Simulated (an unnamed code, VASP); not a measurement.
Two plane-wave programs on Sn

INCAR

```
PREC = Accurate
ENCUT = 500
EDIFF = 1E-7
ISMEAR = 0
SIGMA = 0.1
LREAL = F
LASPH = T
NELM = 120
ALGO = Normal
ISIF = 3
LWAVE = F
LCHARG = F
GGA = PE
IBRION = 2
NSW = 80
EDIFFG = -0.05
GGA_COMPAT = F
NELMIN = 4
```

Contents of KPOINTS:

```
Automatic mesh
0
Gamma
  10 10 10
```

POSCAR

```
Sn
1.0
    0.0000000000      1.8670867950      1.8670867950
    1.8670867950      0.0000000000      1.8670867950
    1.8670867950      1.8670867950      0.0000000000
Sn
1
Direct
    0.0000000000      0.0000000000      0.0000000000
```

Input for the unnamed code:

```yaml
crystal:
  lattice:
    - [0.0, 1.867086795, 1.867086795]
    - [1.867086795, 0.0, 1.867086795]
    - [1.867086795, 1.867086795, 0.0]
  atoms:
    - { symbol: Sn, position: [0.0, 0.0, 0.0] }
basis:
  ecutwfc: 420
kpoints:
  mp_grid: { grid: [10, 10, 10] }
hamiltonian:
  xc: pbe
scf:
  occupations: { method: gaussian, width: 0.1 }
output:
  forces: true
  stress: true
  eigenvalues: true
relax:
  adjacent_minimum: "off"
  f_tol: 0.05
  max_steps: 60
  cell: { stress_tol: 0.5 }
```

Alike in both runs: task relaxation of cell and atoms; functional PBE; k mesh 10 × 10 × 10; occupations gaussian, width 0.1 eV; no spin polarisation.

|  | VASP | unnamed code |
| --- | --- | --- |
| version | VASP 6.6.1 | unnamed code |
| potentials or method | VASP PAW PBE potentials, release 64 (Sn_d), cutoff 500 eV | scalar-relativistic, plane waves, PAW |
| valence electrons in the cell | 14 | 14 |

The unnamed code gave:

| Property | Result |
| --- | --- |
| gap on the k mesh at the Fermi level, each at its own relaxed structure (eV) | none |
| relaxed volume (Å³/atom) | 28.30 |
| relaxed cell length with the largest relative difference (Å) | 3.420 |

Question: Estimate VASP's values.

Answer: gap on the k mesh at the Fermi level, each at its own relaxed structure (eV): none; relaxed volume (Å³/atom): 27.96; relaxed cell length with the largest relative difference (Å): 3.407.

A gap of «none» marks a metal or a gap that the smearing closes.

Noted on VASP's run: the volume moved by over 15 %.

How long it took:

- unnamed code: 7.9 s of wall time on 1 thread of an Arm Neoverse V2, started by `dft run input.yaml --threads 1 --pin off --max-ram 2560MiB --backend cpu --events-out ev --progress --plain --runs-dir out`.

Each run was timed once on a shared host, so it is rough. The unnamed code's time covers its whole relaxation, of 12 steps. The unnamed code was a development build. These times show the scale of the cost.
